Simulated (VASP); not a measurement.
Wanted: the native input for a VASP 6.6.1 run.

```yaml
Task: single point
Functional: PBE
Potentials_or_basis: VASP PAW PBE potentials, release 64 (Ru_pv)
Cutoff: 520 eV
k_mesh: 16 × 16 × 16
Occupations: fermi-dirac, width 0.05 eV
Spin: non-collinear spin, zero start, spin-orbit coupling
Starting_moments: "[[0.0, 0.0, 0.0]] μB"
Dipole_correction: no
Further_INCAR_settings: ALGO = Normal; EDIFF = 1e-06; NBANDS = 25
```

The structure of Ru lies in POSCAR:

```
Ru
1.0
    0.0000000000      1.9054056433      1.9054056433
    1.9054056433      0.0000000000      1.9054056433
    1.9054056433      1.9054056433      0.0000000000
Ru
1
Direct
    0.0000000000      0.0000000000      0.0000000000
```

This isn't the form of Ru at room conditions, which is hcp.

One way to write it, as run:

INCAR

```
  PREC = Accurate
  ENCUT = 520
  EDIFF = 1E-6
  ISMEAR = -1
  SIGMA = 0.05
  LREAL = False
  LASPH = True
  NELM = 150
  ALGO = Normal
  ISIF = 2
  LWAVE = False
  LCHARG = True
  LNONCOLLINEAR = True
  MAGMOM = 0 0 0
  LORBIT = 11
  LSORBIT = True
  GGA_COMPAT = False
  LORBMOM = True
  LMAXMIX = 4
  GGA = PE
  LVHAR = True
  NBANDS = 25
```

KPOINTS

```
Automatic mesh
0
Gamma
  16 16 16
```

Potentials or basis: VASP PAW PBE potentials, release 64 (Ru_pv).

Run with:

```bash
$ cat potpaw_PBE.64/Ru_pv/POTCAR > POTCAR
$ mpirun -np 1 vasp_ncl > vasp.out
```

Results of the run:

```yaml
Pressure: 0.2 GPa
Net_moment: 0.00 μB per cell
Valence_electrons_inside_the_program's_atomic_spheres: Ru 12.63
```

Run time: 59 s on 1 thread of Intel(R) Xeon(R) Platinum 8488C (Sapphire Rapids) (shared host), peak memory 0.2 GiB.
